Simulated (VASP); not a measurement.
# ScF6 (R-3) in VASP: single point with PBE

Aim: the single point of ScF6 with PBE.

All numbers are computed with VASP 6.6.1; they aren't measurements. Logs are shortened: lines on timing, memory, paths and dates and some standing lists are left out, and cuts for length are marked.

## (1) The cell of the first run

The structure is trigonal, space group R-3 (No. 148). Conventional cell: a = 4.836 Å, b = 4.836 Å, c = 13.679 Å, α = 90.00°, β = 90.00°, γ = 120.00°. Sc (site symmetry -3) has 6 F at 2.04 Å within 2.7 Å. Within 3.0 Å of F (site symmetry 1) lie 1 Sc at 2.04 Å and 12 F at 2.66 to 2.94 Å.

The cell was generated, and may not be a known phase.

## (2) Single point, PBE

Contents of INCAR:

```
  PREC = Accurate
  ENCUT = 600
  EDIFF = 1E-6
  ISMEAR = 0
  SIGMA = 0.2
  LREAL = False
  LASPH = True
  NELM = 120
  ALGO = Normal
  ISIF = 2
  LWAVE = False
  LCHARG = False
  GGA = PE
  NBANDS = 36
  GGA_COMPAT = False
```

Contents of KPOINTS:

```
Automatic mesh
0
Gamma
  4 4 4
```

Contents of POSCAR:

```
ScF6
1.0
    2.4178492360      1.3959459073      4.5598025877
   -2.4178492360      1.3959459073      4.5598025877
    0.0000000000     -2.7918918145      4.5598025877
Sc F
1 6
Direct
    0.0000000000      0.0000000000      0.0000000000
    0.4379013427      0.0737156079      0.7363220304
    0.0737156079      0.7363220304      0.4379013427
    0.2636779696      0.5620986573      0.9262843921
    0.9262843921      0.2636779696      0.5620986573
    0.5620986573      0.9262843921      0.2636779696
    0.7363220304      0.4379013427      0.0737156079
```

Potentials or basis: VASP PAW PBE potentials, release 64 (Sc_sv, F).

The run is started by

```console
> cat potpaw_PBE.64/Sc_sv/POTCAR potpaw_PBE.64/F/POTCAR > POTCAR
> mpirun -np 1 vasp_std > vasp.out
```

OUTCAR:

```text
PREC = Accurate
   ENCUT = 600
   EDIFF = 1E-6
   ISMEAR = 0
   LREAL = False
   LASPH = True
   NELM = 120
   ISIF = 2
   GGA = PE

 ion  position               nearest neighbor table
   1  0.000  0.000  0.000-   3 2.04   5 2.04   4 2.04   7 2.04   6 2.04   2 2.04
   2  0.438  0.074  0.736-   1 2.04
   3  0.074  0.736  0.438-   1 2.04
   4  0.264  0.562  0.926-   1 2.04
   5  0.926  0.264  0.562-   1 2.04
   6  0.562  0.926  0.264-   1 2.04
   7  0.736  0.438  0.074-   1 2.04

  LATTYP: Found a trigonal (rhomboedric) cell.
 ALAT       =     5.3466306720
 COS(alpha) =     0.5909955257

  Lattice vectors:

 A1 = (   2.4178492360,   1.3959459073,   4.5598025877)
 A2 = (  -2.4178492360,   1.3959459073,   4.5598025877)
 A3 = (   0.0000000000,  -2.7918918145,   4.5598025877)

Analysis of symmetry for initial positions (statically):
=====================================================================
 Subroutine PRICEL returns:
 Original cell was already a primitive cell.

 Routine SETGRP: Setting up the symmetry group for a
 trigonal (rhombohedral) supercell.

 Subroutine GETGRP returns: Found  6 space group operations
 (whereof  6 operations were pure point group operations)
 out of a pool of 12 trial point group operations.

The static configuration has the point symmetry S_6 .

Analysis of symmetry for dynamics (positions and initial velocities):
=====================================================================
 Subroutine PRICEL returns:
 Original cell was already a primitive cell.

 Routine SETGRP: Setting up the symmetry group for a
 trigonal (rhombohedral) supercell.

 Subroutine GETGRP returns: Found  6 space group operations
 (whereof  6 operations were pure point group operations)
 out of a pool of 12 trial point group operations.

The dynamic configuration has the point symmetry S_6 .

 Subroutine INISYM returns: Found  6 space group operations
 (whereof  6 operations are pure point group operations),
 and found     1 'primitive' translations

----------------------------------------------------------------------------------------

                                     Primitive cell

  volume of cell :      92.3411

  direct lattice vectors                    reciprocal lattice vectors
     2.417849236  1.395945907  4.559802588     0.206795359  0.119393356  0.073102580
    -2.417849236  1.395945907  4.559802588    -0.206795359  0.119393356  0.073102580
     0.000000000 -2.791891815  4.559802588     0.000000000 -0.238786712  0.073102580

  length of vectors
     5.346630672  5.346630672  5.346630672     0.249726012  0.249726012  0.249726012

  position of ions in fractional coordinates (direct lattice)
     0.000000000  0.000000000  0.000000000
     0.437901343  0.073715608  0.736322030
     0.073715608  0.736322030  0.437901343
     0.263677970  0.562098657  0.926284392
     0.926284392  0.263677970  0.562098657
     0.562098657  0.926284392  0.263677970
     0.736322030  0.437901343  0.073715608

  ion indices of the primitive-cell ions
   primitive index   ion index
                 1           1
                 2           2
                 3           3
                 4           4
                 5           5
                 6           6
                 7           7

----------------------------------------------------------------------------------------

 KPOINTS: Automatic mesh

Automatic generation of k-mesh.
 Grid dimensions read from file:
 generate k-points for:    4    4    4

 Generating k-lattice:

  Cartesian coordinates                     Fractional coordinates (reciprocal lattice)
     0.051698840  0.029848339  0.018275645     0.250000000  0.000000000  0.000000000
    -0.051698840  0.029848339  0.018275645     0.000000000  0.250000000  0.000000000
     0.000000000 -0.059696678  0.018275645     0.000000000  0.000000000  0.250000000

  Length of vectors
     0.062431503  0.062431503  0.062431503

  Shift w.r.t. Gamma in fractional coordinates (k-lattice)
     0.000000000  0.000000000  0.000000000

 Subroutine IBZKPT returns following result:
 ===========================================

 Found     14 irreducible k-points:

 Following reciprocal coordinates:
            Coordinates               Weight
  0.000000  0.000000  0.000000      1.000000
  0.250000  0.000000  0.000000      6.000000
  0.500000  0.000000  0.000000      3.000000
  0.250000  0.250000  0.000000      6.000000
  0.500000  0.250000  0.000000      6.000000
  0.500000 -0.000000 -0.250000      6.000000
 -0.250000  0.250000  0.000000      6.000000
  0.500000  0.500000  0.000000      3.000000
  0.250000  0.250000  0.250000      2.000000
  0.500000  0.250000  0.250000      6.000000
 -0.250000  0.250000  0.250000      6.000000
  0.500000  0.500000  0.250000      6.000000
 -0.250000  0.500000  0.250000      6.000000
  0.500000  0.500000  0.500000      1.000000
   k-points           NKPTS =     14   k-points in BZ     NKDIM =     14   number of bands    NBANDS=     36
   number of dos      NEDOS =    301   number of ions     NIONS =      7
   total plane-waves  NPLWV = 110592
   dimension x,y,z NGX =    48 NGY =   48 NGZ =   48
   dimension x,y,z NGXF=    96 NGYF=   96 NGZF=   96
   ions per type =               1   6
   NGX,Y,Z   is equivalent  to a cutoff of  14.92, 14.92, 14.92 a.u.
   NGXF,Y,Z  is equivalent  to a cutoff of  29.85, 29.85, 29.85 a.u.
 SYSTEM =  unknown system
   PREC   = accura    normal or accurate (medium, high low for compatibility)
   ISTART =      0    job   : 0-new  1-cont  2-samecut
   ICHARG =      2    charge: 1-file 2-atom 10-const
   ISPIN  =      1    spin polarized calculation?
   LNONCOLLINEAR =      F non collinear calculations
   LSORBIT =      F    spin-orbit coupling
   LASPH  =      T    aspherical Exc in radial PAW
   ENCUT  =  600.0 eV  44.10 Ry    6.64 a.u.  10.68 10.68 10.68*2*pi/ulx,y,z
   NELM   =    120;   NELMIN=  2; NELMDL= -5     # of ELM steps
   EDIFF  = 0.1E-05   stopping-criterion for ELM
   LREAL  =      F    real-space projection
   EDIFFG = 0.1E-04   stopping-criterion for IOM
   NSW    =      0    number of steps for IOM
   IBRION =     -1    ionic relax: 0-MD 1-quasi-New 2-CG
   NFREE  =      0    steps in history (QN), initial steepest desc. (CG)
   ISIF   =      2    stress and relaxation
   ISYM   =      2    0-nonsym 1-usesym 2-fastsym
   POTIM  = 0.5000    time-step for ionic-motion
   TEBEG  =    0.0;   TEEND  =   0.0 temperature during run
   PSTRESS=    0.0 pullay stress
   NELECT =      53.0000    total number of electrons
   NUPDOWN=      -1.0000    fix difference up-down
   EMIN   =  10.00;   EMAX   =-10.00  energy-range for DOS
   EFERMI =   0.00;   METHOD = LEGACY
   ISMEAR =     0;   SIGMA  =   0.20  broadening in eV -4-tet -1-fermi 0-gaus
   EFERMI_NEDOS =   21; number of points for ismear=-14 and -15
   IALGO  =     38    algorithm
   IMIX   =      4    mixing-type and parameters
     AMIX     =   0.40;   BMIX     =  1.00
     AMIX_MAG =   1.60;   BMIX_MAG =  1.00
  volume/ion in A,a.u.               =      13.19        89.02
  Fermi-wavevector in a.u.,A,eV,Ry     =   1.360510  2.570991 25.184215  1.850988
  Thomas-Fermi vector in A             =   2.487166
   LORBIT       =      0    0 simple, 1 ext, 2 COOP (PROOUT), +10 PAW based schemes
   GGA     = PE    functional components
   LHFCALC =     F    Hartree Fock is set to
   AEXX    =    0.0000 exact exchange contribution
   IVDW    =     0    specifies the selected vdW correction
   LEPSILON=     F    determine dielectric tensor
   LRPA    =     F    only Hartree local field effects (RPA)
 non-spin polarized calculation
 Gauss-broadening in eV      SIGMA  =   0.20
  energy-cutoff  :      600.00
  volume of cell :       92.34
 maximum number of plane-waves:      3102
 NGX is ok and might be reduce to    48

 number of electron      53.0000009 magnetization

 Free energy of the ion-electron system (eV)
  ---------------------------------------------------
  ext. energy  EPLUGINS =         0.00000000
  ---------------------------------------------------
  free energy    TOTEN  =       -29.12201553 eV

  energy without entropy =      -28.74302771  energy(sigma->0) =      -28.93252162

 E-fermi :  -3.7592     XC(G=0):  -9.2420

 val. band max:       -3.7730120447   @ k =   0.5000   0.5000   0.0000
 cond. band min:      -3.7549550967   @ k =  -0.2500   0.2500   0.2500
 fundamental gap:      0.0180569480
 Fermi energy:        -3.7592269895

 k-point     1 :       0.0000    0.0000    0.0000
  band No.  band energies     occupation
      1     -49.7682      2.00000
      2     -28.6120      2.00000
      3     -28.6120      2.00000
      4     -28.6095      2.00000
      5     -23.9259      2.00000
      6     -23.3278      2.00000
[... 28 lines left out ...]
     35      11.5417      0.00000
     36      13.9048      0.00000

 k-point     2 :       0.2500    0.0000    0.0000
  band No.  band energies     occupation
      1     -49.7681      2.00000
      2     -28.6281      2.00000
      3     -28.6159      2.00000
      4     -28.6067      2.00000
      5     -23.7702      2.00000
      6     -23.3795      2.00000
[... 28 lines left out ...]
     35      11.5136      0.00000
     36      12.0536      0.00000

 k-point     3 :       0.5000    0.0000    0.0000
  band No.  band energies     occupation
      1     -49.7680      2.00000
      2     -28.6438      2.00000
      3     -28.6199      2.00000
      4     -28.6039      2.00000
      5     -23.5901      2.00000
      6     -23.3412      2.00000
[... 28 lines left out ...]
     35       9.3660      0.00000
     36      11.7046      0.00000
[... 352 lines left out ...]
 k-point    13 :      -0.2500    0.5000    0.2500
  band No.  band energies     occupation
      1     -49.7679      2.00000
      2     -28.6363      2.00000
      3     -28.6277      2.00000
      4     -28.6083      2.00000
      5     -23.4721      2.00000
      6     -23.3900      2.00000
[... 28 lines left out ...]
     35      10.2503      0.00000
     36      10.5891      0.00000

 k-point    14 :       0.5000    0.5000    0.5000
  band No.  band energies     occupation
      1     -49.7682      2.00000
      2     -28.6222      2.00000
      3     -28.6133      2.00000
      4     -28.6133      2.00000
      5     -23.6831      2.00000
      6     -23.3266      2.00000
[... 28 lines left out ...]
     35       8.7176      0.00000
     36      13.6528      0.00000

------------------------ aborting loop because EDIFF is reached ----------------------------------------

  FORCE on cell =-STRESS in cart. coord.  units (eV):
  Direction    XX          YY          ZZ          XY          YZ          ZX
  --------------------------------------------------------------------------------------
  -------------------------------------------------------------------------------------
  Total        0.3719863      0.3719863      0.3847375     -0.0000000      0.0000000     -0.0000000
  in kB        6.4542006      6.4542006      6.6754410     -0.0000004      0.0000000     -0.0000000
  external PRESSURE =       6.5279474 kB  Pullay stress =       0.0000000 kB

 VOLUME and BASIS-vectors are now :
 -----------------------------------------------------------------------------
  energy-cutoff  :      600.00
  volume of cell :       92.34
      direct lattice vectors                 reciprocal lattice vectors
     2.417849236  1.395945907  4.559802588     0.206795359  0.119393356  0.073102580
    -2.417849236  1.395945907  4.559802588    -0.206795359  0.119393356  0.073102580
     0.000000000 -2.791891815  4.559802588     0.000000000 -0.238786712  0.073102580

 POSITION                                       TOTAL-FORCE (eV/Angst)
 -----------------------------------------------------------------------------------
      0.00000      0.00000      0.00000        -0.000000      0.000000      0.000000
      0.88055     -1.34154      5.69036         0.036946      0.053585      0.039266
     -1.60208     -0.09180      5.69036         0.027932     -0.058789      0.039266
     -0.72154     -1.43335      7.98905         0.064879     -0.005204     -0.039266
      1.60208      0.09180      7.98905        -0.027932      0.058789     -0.039266
     -0.88055      1.34154      7.98905        -0.036946     -0.053585     -0.039266
      0.72154      1.43335      5.69036        -0.064879      0.005204      0.039266
 -----------------------------------------------------------------------------------
    total drift:                               -0.000000     -0.000000      0.000000

  FREE ENERGIE OF THE ION-ELECTRON SYSTEM (eV)
  ---------------------------------------------------
  free  energy   TOTEN  =       -29.1220155334 eV

  energy  without entropy=      -28.7430277110  energy(sigma->0) =      -28.93252162
```

Run time: 98 s. Hardware: 1 thread of Intel Xeon 8481C, shared host; peak memory 0.33 GiB.

What came out:

```
Free energy            : -29.1220 eV
Pressure               : 0.7 GPa
Largest force          : 0.076 eV/Å
Band gap on the k mesh : zero (an odd number of electrons rules out a gap without spin polarisation)
```

Forces in eV/Å, atoms in the order of the input:
```
Sc   0.000  0.000  0.000
F    0.037  0.054  0.039
F    0.028 -0.059  0.039
F    0.065 -0.005 -0.039
F   -0.028  0.059 -0.039
F   -0.037 -0.054 -0.039
F   -0.065  0.005  0.039
```

Caveat: the k points lie up to 0.39 Å⁻¹ apart, too coarse for converged energies and pressures of a metal; an odd number of electrons without spin polarisation forces a metal; a magnetic or distorted state may lie lower.
